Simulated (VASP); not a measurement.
# BN in VASP: notebook

The runs below take BN through single point, with r2SCAN.

Everything below comes from runs of VASP 6.6.1. Logs are shortened: lines on timing, memory, paths and dates and some standing lists are left out, and cuts for length are marked.

### Step 1. The cell of the first run

The cell holds a slab with vacuum, 2 atoms: a = 2.505 Å, b = 2.505 Å, c = 28.000 Å, α = 90.00°, β = 90.00°, γ = 120.00°.

### Step 2. Single point, r2SCAN

POSCAR

```
BN
1.0
    2.5050000000      0.0000000000      0.0000000000
   -1.2525000000      2.1693936365      0.0000000000
    0.0000000000      0.0000000000     28.0000000000
B N
1 1
Direct
    0.3333333333      0.6666666667      0.5025535714
    0.6666666667      0.3333333333      0.4974464286
```

INCAR.step1

```
  ALGO = Normal
  DIPOL = 0.5 0.5 0.500
  EDIFF = 1E-5
  ENCUT = 580
  GGA = PE
  GGA_COMPAT = F
  IDIPOL = 3
  ISMEAR = 0
  LASPH = T
  LCHARG = F
  LDIPOL = T
  LREAL = F
  LWAVE = T
  NBANDS = 11
  NELM = 120
  NELMDL = -8
  PREC = Accurate
  SIGMA = 0.02
```

INCAR.step2

```
  ALGO = Normal
  DIPOL = 0.5 0.5 0.500
  EDIFF = 1E-6
  ENCUT = 580
  GGA_COMPAT = F
  IDIPOL = 3
  ISIF = 2
  ISMEAR = 0
  ISTART = 1
  LASPH = T
  LCHARG = F
  LDIPOL = T
  LMIXTAU = T
  LREAL = F
  LWAVE = F
  METAGGA = R2SCAN
  NBANDS = 11
  NELM = 120
  PREC = Accurate
  SIGMA = 0.02
```

KPOINTS

```
k-points
0
Gamma
  12 12 1
```

Potentials or basis: VASP PAW PBE potentials, release 64 (B, N).

Command:

```
> cat potpaw_PBE.64/B/POTCAR potpaw_PBE.64/N/POTCAR > POTCAR
> cp INCAR.step1 INCAR
> mpirun -np 1 vasp_std > vasp.out
> cp INCAR.step2 INCAR
> mpirun -np 1 vasp_std > vasp.out
```

OUTCAR:

```text
EDIFF = 1E-6
   ENCUT = 580
   ISIF = 2
   ISMEAR = 0
   ISTART = 1
   LASPH = T
   LREAL = F
   METAGGA = R2SCAN
   NELM = 120
   PREC = Accurate

 ion  position               nearest neighbor table
   1  0.333  0.667  0.503-   2 1.45   2 1.45   2 1.45
   2  0.667  0.333  0.497-   1 1.45   1 1.45   1 1.45

  LATTYP: Found a hexagonal cell.
 ALAT       =     2.5050000000
 C/A-ratio  =    11.1776447106

  Lattice vectors:

 A1 = (   2.5050000000,   0.0000000000,   0.0000000000)
 A2 = (  -1.2525000000,   2.1693936365,   0.0000000000)
 A3 = (   0.0000000000,   0.0000000000,  28.0000000000)

Analysis of symmetry for initial positions (statically):
=====================================================================
 Subroutine PRICEL returns:
 Original cell was already a primitive cell.

 Routine SETGRP: Setting up the symmetry group for a
 hexagonal supercell.

 Subroutine GETGRP returns: Found  6 space group operations
 (whereof  6 operations were pure point group operations)
 out of a pool of 24 trial point group operations.

The static configuration has the point symmetry C_3v.

Analysis of symmetry for dynamics (positions and initial velocities):
=====================================================================
 Subroutine PRICEL returns:
 Original cell was already a primitive cell.

 Routine SETGRP: Setting up the symmetry group for a
 hexagonal supercell.

 Subroutine GETGRP returns: Found  6 space group operations
 (whereof  6 operations were pure point group operations)
 out of a pool of 24 trial point group operations.

The dynamic configuration has the point symmetry C_3v.

 Subroutine INISYM returns: Found  6 space group operations
 (whereof  6 operations are pure point group operations),
 and found     1 'primitive' translations

----------------------------------------------------------------------------------------

                                     Primitive cell

  volume of cell :     152.1613

  direct lattice vectors                    reciprocal lattice vectors
     2.505000000  0.000000000  0.000000000     0.399201597  0.230479149  0.000000000
    -1.252500000  2.169393637  0.000000000     0.000000000  0.460958299  0.000000000
     0.000000000  0.000000000 28.000000000     0.000000000  0.000000000  0.035714286

  length of vectors
     2.505000000  2.505000000 28.000000000     0.460958299  0.460958299  0.035714286

  position of ions in fractional coordinates (direct lattice)
     0.333333333  0.666666667  0.502553571
     0.666666667  0.333333333  0.497446429

  ion indices of the primitive-cell ions
   primitive index   ion index
                 1           1
                 2           2

----------------------------------------------------------------------------------------

 KPOINTS: k-points

Automatic generation of k-mesh.
 Grid dimensions read from file:
 generate k-points for:   12   12    1

 Generating k-lattice:

  Cartesian coordinates                     Fractional coordinates (reciprocal lattice)
     0.033266800  0.019206596  0.000000000     0.083333333  0.000000000  0.000000000
     0.000000000  0.038413192  0.000000000     0.000000000  0.083333333  0.000000000
     0.000000000  0.000000000  0.035714286     0.000000000  0.000000000  1.000000000

  Length of vectors
     0.038413192  0.038413192  0.035714286

  Shift w.r.t. Gamma in fractional coordinates (k-lattice)
     0.000000000  0.000000000  0.000000000

 Subroutine IBZKPT returns following result:
 ===========================================

 Found     19 irreducible k-points:

 Following reciprocal coordinates:
            Coordinates               Weight
  0.000000  0.000000  0.000000      1.000000
  0.083333  0.000000  0.000000      6.000000
  0.166667 -0.000000  0.000000      6.000000
  0.250000 -0.000000  0.000000      6.000000
  0.333333 -0.000000  0.000000      6.000000
  0.416667 -0.000000  0.000000      6.000000
[... 11 lines left out ...]
  0.333333  0.250000  0.000000     12.000000
  0.333333  0.333333  0.000000      2.000000
   k-points           NKPTS =     19   k-points in BZ     NKDIM =     19   number of bands    NBANDS=     11
   number of dos      NEDOS =    301   number of ions     NIONS =      2
   total plane-waves  NPLWV =  89600
   dimension x,y,z NGX =    20 NGY =   20 NGZ =  224
   dimension x,y,z NGXF=    40 NGYF=   40 NGZF=  448
   ions per type =               1   1
   NGX,Y,Z   is equivalent  to a cutoff of  13.27, 13.27, 13.30 a.u.
   NGXF,Y,Z  is equivalent  to a cutoff of  26.55, 26.55, 26.60 a.u.
 SYSTEM =  unknown system
   PREC   = accura    normal or accurate (medium, high low for compatibility)
   ISTART =      1    job   : 0-new  1-cont  2-samecut
   ICHARG =      0    charge: 1-file 2-atom 10-const
   ISPIN  =      1    spin polarized calculation?
   LNONCOLLINEAR =      F non collinear calculations
   LSORBIT =      F    spin-orbit coupling
   LASPH  =      T    aspherical Exc in radial PAW
   ENCUT  =  580.0 eV  42.63 Ry    6.53 a.u.   4.92  4.92 54.98*2*pi/ulx,y,z
   NELM   =    120;   NELMIN=  2; NELMDL=  0     # of ELM steps
   EDIFF  = 0.1E-05   stopping-criterion for ELM
   LREAL  =      F    real-space projection
   EDIFFG = 0.1E-04   stopping-criterion for IOM
   NSW    =      0    number of steps for IOM
   IBRION =     -1    ionic relax: 0-MD 1-quasi-New 2-CG
   NFREE  =      0    steps in history (QN), initial steepest desc. (CG)
   ISIF   =      2    stress and relaxation
   ISYM   =      2    0-nonsym 1-usesym 2-fastsym
   POTIM  = 0.5000    time-step for ionic-motion
   TEBEG  =    0.0;   TEEND  =   0.0 temperature during run
   PSTRESS=    0.0 pullay stress
   NELECT =       8.0000    total number of electrons
   NUPDOWN=      -1.0000    fix difference up-down
   EMIN   =  10.00;   EMAX   =-10.00  energy-range for DOS
   EFERMI =   0.00;   METHOD = LEGACY
   ISMEAR =     0;   SIGMA  =   0.02  broadening in eV -4-tet -1-fermi 0-gaus
   EFERMI_NEDOS =   21; number of points for ismear=-14 and -15
   IALGO  =     38    algorithm
   IMIX   =      4    mixing-type and parameters
     AMIX     =   0.40;   BMIX     =  1.00
     AMIX_MAG =   1.60;   BMIX_MAG =  1.00
  volume/ion in A,a.u.               =      76.08       513.42
  Fermi-wavevector in a.u.,A,eV,Ry     =   0.613296  1.158961  5.117586  0.376132
  Thomas-Fermi vector in A             =   1.669894
   LORBIT       =      0    0 simple, 1 ext, 2 COOP (PROOUT), +10 PAW based schemes
   METAGGA = R2SCAN    functional components
   LHFCALC =     F    Hartree Fock is set to
   AEXX    =    0.0000 exact exchange contribution
   IVDW    =     0    specifies the selected vdW correction
   LEPSILON=     F    determine dielectric tensor
   LRPA    =     F    only Hartree local field effects (RPA)
 non-spin polarized calculation
 Gauss-broadening in eV      SIGMA  =   0.02
  energy-cutoff  :      580.00
  volume of cell :      152.16
 maximum number of plane-waves:      4923
 NGX is ok and might be reduce to    20
   NGX =  9   NGY =  9   NGZ =109

 number of electron       8.0000000 magnetization

 dipolmoment           0.000000      0.000000     -0.036470 electrons x Angstroem

 Free energy of the ion-electron system (eV)
  ---------------------------------------------------
  ext. energy  EPLUGINS =         0.00000000
  ---------------------------------------------------
  free energy    TOTEN  =       -19.10308351 eV

  energy without entropy =      -19.10308351  energy(sigma->0) =      -19.10308351

 E-fermi :  -4.9450     XC(G=0):  -1.4941

 val. band max:       -5.1031550502   @ k =   0.3333   0.3333   0.0000
 cond. band min:      -0.2841015192   @ k =   0.0000   0.0000   0.0000
 fundamental gap:      4.8190535311
 Fermi energy:        -4.9450482796

 k-point     1 :       0.0000    0.0000    0.0000
  band No.  band energies     occupation
      1     -23.7140      2.00000
      2     -10.4536      2.00000
      3      -6.3031      2.00000
      4      -6.3031      2.00000
      5      -0.2841      0.00000
      6       0.5879      0.00000
      7       1.1336      0.00000
      8       1.6036      0.00000
      9       1.8066      0.00000
     10       2.5429      0.00000
     11       2.7921      0.00000

 k-point     2 :       0.0833    0.0000    0.0000
  band No.  band energies     occupation
      1     -23.5739      2.00000
      2     -10.2680      2.00000
      3      -6.8995      2.00000
      4      -6.5718      2.00000
      5      -0.0626      0.00000
      6       0.8101      0.00000
      7       1.3572      0.00000
      8       1.8213      0.00000
      9       2.0290      0.00000
     10       2.7555      0.00000
     11       3.0154      0.00000

 k-point     3 :       0.1667   -0.0000    0.0000
  band No.  band energies     occupation
      1     -23.1619      2.00000
      2      -9.7233      2.00000
      3      -8.3940      2.00000
      4      -7.2267      2.00000
      5       0.5661      0.00000
      6       1.4732      0.00000
      7       2.0214      0.00000
      8       2.4691      0.00000
      9       2.6916      0.00000
     10       3.3768      0.00000
     11       3.6760      0.00000
[... 197 lines left out ...]
 k-point    18 :       0.3333    0.2500    0.0000
  band No.  band energies     occupation
      1     -20.1208      2.00000
      2     -13.4143      2.00000
      3     -11.7369      2.00000
      4      -5.4152      2.00000
      5       0.3324      0.00000
      6       7.5381      0.00000
      7       8.3165      0.00000
      8       8.7777      0.00000
      9       9.2918      0.00000
     10       9.8268      0.00000
     11       9.9439      0.00000

 k-point    19 :       0.3333    0.3333    0.0000
  band No.  band energies     occupation
      1     -19.9259      2.00000
      2     -13.1217      2.00000
      3     -12.5164      2.00000
      4      -5.1032      2.00000
      5       0.1489      0.00000
      6       7.5535      0.00000
      7       9.3857      0.00000
      8      10.3389      0.00000
      9      10.5703      0.00000
     10      11.1247      0.00000
     11      11.1995      0.00000

------------------------ aborting loop because EDIFF is reached ----------------------------------------

 vacuum level on the upper side and lower side of the slab       (xc-potential included)        -0.587         0.606

  FORCE on cell =-STRESS in cart. coord.  units (eV):
  Direction    XX          YY          ZZ          XY          YZ          ZX
  --------------------------------------------------------------------------------------
  -------------------------------------------------------------------------------------
  Total       -0.2133152     -0.2133152     -0.3314829      0.0000000      0.0000000      0.0000000
  in kB       -2.2460952     -2.2460952     -3.4903387      0.0000000      0.0000000      0.0000000
  external PRESSURE =      -2.6608431 kB  Pullay stress =       0.0000000 kB

 VOLUME and BASIS-vectors are now :
 -----------------------------------------------------------------------------
  energy-cutoff  :      580.00
  volume of cell :      152.16
      direct lattice vectors                 reciprocal lattice vectors
     2.505000000  0.000000000  0.000000000     0.399201597  0.230479149  0.000000000
    -1.252500000  2.169393637  0.000000000     0.000000000  0.460958299  0.000000000
     0.000000000  0.000000000 28.000000000     0.000000000  0.000000000  0.035714286

 POSITION                                       TOTAL-FORCE (eV/Angst)
 -----------------------------------------------------------------------------------
     -0.00000      1.44626     14.07150         0.000000     -0.000000     -2.209289
      1.25250      0.72313     13.92850        -0.000000      0.000000      2.209289
 -----------------------------------------------------------------------------------
    total drift:                                0.000000      0.000000      0.000126

  FREE ENERGIE OF THE ION-ELECTRON SYSTEM (eV)
  ---------------------------------------------------
  free  energy   TOTEN  =       -19.1030835125 eV

  energy  without entropy=      -19.1030835125  energy(sigma->0) =      -19.10308351

 vacuum level on the upper side and lower side of the slab         0.363         1.578
```

Wall time 1.8 min (1 thread of AMD EPYC 9R45 (Zen 5), shared host); peak memory 0.29 GiB.

What came out:

| Quantity | Value |
| --- | --- |
| Free energy | -19.1031 eV |
| Largest force | 2.209 eV/Å |
| Band gap on the k mesh | 4.82 eV, indirect (least direct gap 5.25 eV) |

Forces on the atoms (eV/Å):
```
B    0.000  0.000 -2.209
N    0.000  0.000  2.209
```

Levels at points of the mesh, in eV from the valence-band top:
| k point | band 2 | band 3 | band 4 | band 5 | band 6 | band 7 |
| --- | --- | --- | --- | --- | --- | --- |
| (0.00, 0.00, 0.00) | -5.35 | -1.20 | -1.20 | 4.82 | 5.69 | 6.24 |
| (0.50, 0.00, 0.00) | -9.16 | -4.11 | -0.89 | 5.23 | 10.41 | 12.91 |

Caveat: the PAW data sets were made with another functional, which shifts forces and pressure a little.

### Step 3. Single point, r2SCAN

POSCAR

```
BN
1.0
    2.5050000000      0.0000000000      0.0000000000
   -1.2525000000      2.1693936365      0.0000000000
    0.0000000000      0.0000000000     28.0000000000
B N
1 1
Direct
    0.3333333333      0.6666666667      0.5076607143
    0.6666666667      0.3333333333      0.4923392857
```

INCAR.step1

```
  PREC = Accurate
  ENCUT = 580
  ISMEAR = 0
  SIGMA = 0.02
  LREAL = False
  LASPH = True
  NELM = 120
  LDIPOL = True
  IDIPOL = 3
  DIPOL = 0.5 0.5 0.500
  NBANDS = 11
  GGA = PE
  ALGO = Normal
  EDIFF = 1E-5
  LWAVE = True
  LCHARG = False
  GGA_COMPAT = False
  NELMDL = -8
```

INCAR.step2

```
  PREC = Accurate
  ENCUT = 580
  EDIFF = 1E-6
  ISMEAR = 0
  SIGMA = 0.02
  LREAL = False
  LASPH = True
  NELM = 120
  ALGO = Normal
  ISIF = 2
  LWAVE = False
  LCHARG = True
  LDIPOL = True
  IDIPOL = 3
  DIPOL = 0.5 0.5 0.500
  METAGGA = R2SCAN
  LMIXTAU = True
  LELF = True
  LVHAR = True
  LVACPOTAV = True
  NBANDS = 11
  ISTART = 1
  GGA_COMPAT = False
```

KPOINTS

```
Automatic mesh
0
Gamma
  12 12 1
```

Potentials or basis: VASP PAW PBE potentials, release 64 (B, N).

Command:

```
> cat potpaw_PBE.64/B/POTCAR potpaw_PBE.64/N/POTCAR > POTCAR
> cp INCAR.step1 INCAR
> mpirun -np 1 vasp_std > vasp.out
> cp INCAR.step2 INCAR
> mpirun -np 1 vasp_std > vasp.out
```

Run time: 94 s. Hardware: 1 thread of AMD EPYC 9R45 (Zen 5), shared host; peak memory 0.28 GiB.

Results (log left out):

```yaml
Free_energy: -17.8416 eV
Largest_force: 6.602 eV/Å
Band_gap_on_the_k_mesh: 3.33 eV, direct
```

Forces on the atoms (eV/Å):
```
B    0.000  0.000 -6.602
N    0.000  0.000  6.602
```

Levels at points of the mesh, in eV from the valence-band top:
```csv
k point,band 2,band 3,band 4,band 5,band 6,band 7
"(0.00, 0.00, 0.00)",-5.20,0.00,0.00,3.33,4.92,5.51
"(0.50, 0.00, 0.00)",-8.48,-2.88,-0.82,4.00,9.80,12.16
```

Caveat: the PAW data sets were made with another functional, which shifts forces and pressure a little.
